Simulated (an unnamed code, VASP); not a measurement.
**Al3GaAs4 in VASP and in the unnamed code**

The input INCAR:

```
SYSTEM = Al3GaAs4
PREC     = Accurate       ! precision mode
ENCUT    = 600            ! plane-wave cutoff, eV
EDIFF    = 1E-6           ! SCF threshold, eV
ISMEAR   = 0              ! smearing method
SIGMA    = 0.1            ! smearing width, eV
LREAL    = .False.        ! projectors in reciprocal space
LASPH    = .True.         ! aspherical terms in the spheres
NELM     = 100            ! most SCF steps
ALGO     = Normal         ! electronic algorithm
ISIF     = 3              ! what is computed and relaxed
LWAVE    = .False.        ! write WAVECAR
LCHARG   = .False.        ! write CHGCAR
GGA      = PE             ! functional
IBRION   = 2              ! ionic algorithm
NSW      = 90             ! ionic steps
EDIFFG   = -0.04          ! ionic threshold
```

Contents of KPOINTS:

```
regular mesh
0
Gamma
  4 4 2
  0 0 0
```

File POSCAR:

```
Al3GaAs4
1.0
    3.8458615300      0.0000000000      0.0000000000
    0.0000000000      3.8458615300      0.0000000000
    0.0000000000      0.0000000000     10.8777390600
Al Ga As
3 1 4
Direct
    0.0000000000      0.0000000000      0.7500000000
    0.0000000000      0.0000000000      0.2500000000
    0.5000000000      0.5000000000      0.5000000000
    0.5000000000      0.5000000000      0.0000000000
    0.5000000000      0.0000000000      0.8750000000
    0.0000000000      0.5000000000      0.1250000000
    0.5000000000      0.0000000000      0.3750000000
    0.0000000000      0.5000000000      0.6250000000
```

Input for the unnamed code:

```yaml
crystal:
  lattice:
    - [3.84586153, 0.0, 0.0]
    - [0.0, 3.84586153, 0.0]
    - [0.0, 0.0, 10.87773906]
  atoms:
    - { symbol: Al, position: [0.0, 0.0, 0.75] }
    - { symbol: Al, position: [0.0, 0.0, 0.25] }
    - { symbol: Al, position: [0.5, 0.5, 0.5] }
    - { symbol: Ga, position: [0.5, 0.5, 0.0] }
    - { symbol: As, position: [0.5, 0.0, 0.875] }
    - { symbol: As, position: [0.0, 0.5, 0.125] }
    - { symbol: As, position: [0.5, 0.0, 0.375] }
    - { symbol: As, position: [0.0, 0.5, 0.625] }
basis:
  ecutwfc: 420
kpoints:
  mp_grid: { grid: [4, 4, 2] }
hamiltonian:
  xc: pbe
scf:
  occupations: { method: gaussian, width: 0.1 }
  lower_state_search: "off"
output:
  forces: true
  stress: true
  eigenvalues: true
relax:
  adjacent_minimum: "off"
  f_tol: 0.04
  max_steps: 70
  cell: { stress_tol: 0.4 }
```

Alike in both runs: task relaxation of cell and atoms; functional PBE; k mesh 4 × 4 × 2; occupations gaussian, width 0.1 eV; no spin polarisation.

```csv
,VASP,unnamed code
version,VASP 6.6.1,unnamed code
potentials or method,"VASP PAW PBE potentials, release 64 (Al, Ga_d, As), cutoff 600 eV","scalar-relativistic, plane waves, PAW"
valence electrons in the cell,42,82
```

The unnamed code gave:

```
gap on the k mesh at the Fermi level, each at its own relaxed structure (eV) : 1.23
relaxed volume (Å³/atom)                                                     : 23.53
relaxed cell length with the largest relative difference (Å)                 : 11.341
```

Problem. Estimate VASP's values.

Solution. gap on the k mesh at the Fermi level, each at its own relaxed structure (eV): 1.21; relaxed volume (Å³/atom): 23.63; relaxed cell length with the largest relative difference (Å): 11.364.

VASP's potentials hold 42 valence electrons a cell and the unnamed code's 82, so a difference there can come from the potentials and not from the codes.

Noted on VASP's run: the volume moved by over 15 %.

Time and hardware:

|  | VASP | unnamed code |
| --- | --- | --- |
| wall time | not given | 51 s |
| run on | 1 core | 1 thread |
| processor | Intel Xeon 6975P-C (Granite Rapids) | Arm Neoverse V1 |
| launch command | `mpirun -np 1 vasp_std > vasp.out` | `dft run input.yaml --threads 1 --pin off --max-ram 2560MiB --backend cpu --events-out ev --progress --plain --runs-dir out` |

Each time is that of a single run on a host shared with other jobs, which can slow it. The unnamed code's time covers its whole relaxation, of 5 steps. The unnamed code was a development build. These times show the scale of the cost.
